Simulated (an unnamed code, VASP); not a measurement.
**One calculation of AlIn2N3, two programs**

```
Al In N
1.0
     5.09350   -2.93131    0.00000
     5.09350    2.93131    0.00000
     0.00000    0.00000    5.44502
Al In N
2 4 6
Direct
  0.34071 0.65929 0.98927
  0.65929 0.34071 0.48927
  0.98845 0.33553 0.98727
  0.66447 0.01155 0.98727
  0.01155 0.66447 0.48727
  0.33553 0.98845 0.48727
  0.97053 0.33277 0.38485
  0.66723 0.02947 0.38485
  0.02947 0.66723 0.88485
  0.33277 0.97053 0.88485
  0.36716 0.63284 0.33849
  0.63284 0.36716 0.83849
```

Alike in both runs: functional PBEsol; k mesh 6 × 6 × 6; occupations gaussian, width 0.02 eV; no spin polarisation.

The unnamed code relaxed the structure, and its values are those at the end. VASP's run is a single point on that final structure, the one shown.

|  | VASP | unnamed code |
| --- | --- | --- |
| version | VASP 6.6.1 | unnamed code |
| potentials or method | VASP PAW PBE potentials, release 64 (Al, In_d, N) | scalar-relativistic, plane waves, PAW |
| plane-wave cutoff (eV) | 520 | 420 |
| valence electrons in the cell | 88 | 88 |

```csv
,VASP,unnamed code,unnamed code less VASP
gap on the k mesh at the Fermi level (eV),0.95,0.95,0.000
least direct gap on the mesh (eV),0.95,0.95,0.000
pressure (GPa),0.1,0.0,-0.14
rms of the force components (eV/Å),0.010,0.000,-0.0098
```

VASP's potentials were made for PBE, not for PBEsol.

How long it took:

- unnamed code: 156 s of wall time on 2 threads of an Intel Xeon Platinum 8259CL (Skylake/Cascade Lake), started by `dft run input.yaml --threads 2 --pin off --max-ram 5120MiB --backend cpu --events-out ev --progress --plain --runs-dir out`.

Each run was timed once on a shared host, so it is rough. The unnamed code's time covers its whole relaxation, of 7 steps. The unnamed code was a development build.
